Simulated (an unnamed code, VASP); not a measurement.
**K2S in VASP and in the unnamed code**

The input INCAR:

```
PREC = Accurate
ENCUT = 500
EDIFF = 1E-6
ISMEAR = -1
SIGMA = 0.03
LREAL = False
LASPH = True
NELM = 120
ALGO = Normal
ISIF = 2
LWAVE = False
LCHARG = False
GGA = PE
NBANDS = 19
GGA_COMPAT = False
```

Contents of KPOINTS:

```
Automatic mesh
0
Gamma
  10 10 10
```

Contents of POSCAR:

```
K2S
1.0
    0.0000000000      3.7062821734      3.7062821734
    3.7062821734      0.0000000000      3.7062821734
    3.7062821734      3.7062821734      0.0000000000
S K
1 2
Direct
    0.0000000000      0.0000000000      0.0000000000
    0.2500000000      0.2500000000      0.2500000000
    0.7500000000      0.7500000000      0.7500000000
```

Input for the unnamed code:

```yaml
crystal:
  lattice:
    - [0.0, 3.7062821734, 3.7062821734]
    - [3.7062821734, 0.0, 3.7062821734]
    - [3.7062821734, 3.7062821734, 0.0]
  atoms:
    - { symbol: S, position: [0.0, 0.0, 0.0] }
    - { symbol: K, position: [0.25, 0.25, 0.25] }
    - { symbol: K, position: [0.75, 0.75, 0.75] }
kpoints:
  mp_grid: { grid: [10, 10, 10] }
scf:
  occupations: { method: fermi_dirac, width: 0.03 }
hamiltonian:
  xc: pbe
  pseudopotentials: { kind: all_electron, lapw: { basis_error: 0.001 } }
output:
  forces: true
  stress: true
  eigenvalues: true
```

Change from the starting cell: volume scaled by 0.98.

Alike in both runs: task single point; functional PBE; k mesh 10 × 10 × 10; occupations fermi-dirac, width 0.03 eV; no spin polarisation.

|  | VASP | unnamed code |
| --- | --- | --- |
| version | VASP 6.6.1 | unnamed code |
| potentials or method | VASP PAW PBE potentials, release 64 (S, K_sv), cutoff 500 eV | all-electron LAPW, scalar-relativistic |

```tsv
	VASP	unnamed code	unnamed code less VASP
gap on the k mesh at the Fermi level (eV)	2.37	2.37	+0.001
pressure (GPa)	0.4	0.4	-0.03
```

The unnamed code ran all-electron here, and VASP with PAW potentials.

Run times:

- unnamed code: 30 s of wall time on 1 thread of an Intel Xeon at 2.5 GHz (Skylake/Cascade Lake), started by `dft run input.yaml --threads 1 --pin off --max-ram 4096MiB --backend cpu --events-out ev --progress --plain --runs-dir out`.

Each run was timed once on a host shared with other jobs, which can slow it. A run may also have computed things that aren't shown. The unnamed code was a development build. These times show the scale of the cost.
